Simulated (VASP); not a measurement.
Here is a VASP 6.6.1 calculation.

The input POSCAR:

```
NaCl
1.0
    0.0000000000      2.7466448489      2.8297737235
    2.7466448489      0.0000000000      2.8297737235
    2.7466448489      2.7466448489      0.0000000000
Na Cl
1 1
Direct
    0.0000000000      0.0000000000      0.0000000000
    0.5000000000      0.5000000000      0.5000000000
```

INCAR.step1

```
PREC     = Accurate       # precision mode
ENCUT    = 520            # plane-wave cutoff, eV
ISMEAR   = 0              # smearing method
SIGMA    = 0.01           # smearing width, eV
LREAL    = False          # projectors in reciprocal space
LASPH    = True           # aspherical terms in the spheres
NELM     = 100            # most SCF steps
NBANDS   = 14             # bands
GGA      = PE             # functional
ALGO     = Normal         # electronic algorithm
EDIFF    = 1E-4           # SCF threshold, eV
LWAVE    = True           # write WAVECAR
LCHARG   = False          # write CHGCAR
```

The input INCAR.step2:

```
PREC     = Accurate       # precision mode
ENCUT    = 520            # plane-wave cutoff, eV
EDIFF    = 1E-7           # SCF threshold, eV
ISMEAR   = 0              # smearing method
SIGMA    = 0.01           # smearing width, eV
LREAL    = False          # projectors in reciprocal space
LASPH    = True           # aspherical terms in the spheres
NELM     = 100            # most SCF steps
ALGO     = Normal         # electronic algorithm
ISIF     = 2              # what is computed and relaxed
LWAVE    = False          # write WAVECAR
LCHARG   = True           # write CHGCAR
METAGGA  = R2SCAN         # meta-GGA
LMIXTAU  = True         
LELF     = True           # ELF
LVHAR    = True         
NBANDS   = 14             # bands
ISTART   = 1
```

Contents of KPOINTS:

```
regular mesh
0
Gamma
  8 8 8
```

Potentials or basis: VASP PAW PBE potentials, release 64 (Na_pv, Cl).

Command:

```console
$ cat potpaw_PBE.64/Na_pv/POTCAR potpaw_PBE.64/Cl/POTCAR > POTCAR
$ cp INCAR.step1 INCAR
$ mpirun -np 1 vasp_std > vasp.out
$ cp INCAR.step2 INCAR
$ mpirun -np 1 vasp_std > vasp.out
```

(1) Estimate the pressure.

(2) What does it give for the band gap on the k mesh?

Results:

(1) 0.8 GPa.

(2) 6.12 eV.

Caveat: the cell differs from its parent crystal (epitaxial xy strain -2.0%); the PAW data sets were made with another functional, which shifts forces and pressure a little.

Run time: the r2SCAN single point behind this (2 atoms in its input) needed 96 s (wall time) on one MPI rank of AMD EPYC 9R45 (Zen 5). The host was shared with other jobs, which can slow a run.
